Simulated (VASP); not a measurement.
CaO, 2 atoms in the cell. The typed cell holds 2 atoms: a = 3.282 Å, b = 3.282 Å, c = 3.282 Å, α = 60.00°, β = 60.00°, γ = 60.00°. 

```yaml
Program: VASP 6.6.1
Task: single point
Functional: PBE
Potentials_or_basis: VASP PAW PBE potentials, release 64 (Ca_sv, O)
Cutoff: 600 eV
k_mesh: 3 × 3 × 3
Occupations: gaussian, width 0.01 eV
Spin: no spin polarisation
Dipole_correction: no
Further_INCAR_settings: ALGO = Normal; EDIFF = 1e-06; NBANDS = 15
```

Potentials or basis: VASP PAW PBE potentials, release 64 (Ca_sv, O).

Command:

```bash
$ cat potpaw_PBE.64/Ca_sv/POTCAR potpaw_PBE.64/O/POTCAR > POTCAR
$ mpirun -np 1 vasp_std > vasp.out
```

Hardware: 1 thread of Intel(R) Xeon(R) Platinum 8559C (Emerald Rapids) (shared host).

Q: Estimate the wall time of this run.

A: Run time: 7.9 s on 1 thread of Intel(R) Xeon(R) Platinum 8559C (Emerald Rapids) (shared host), peak memory 0.15 GiB. Counts: scf iterations 13, k points 14.
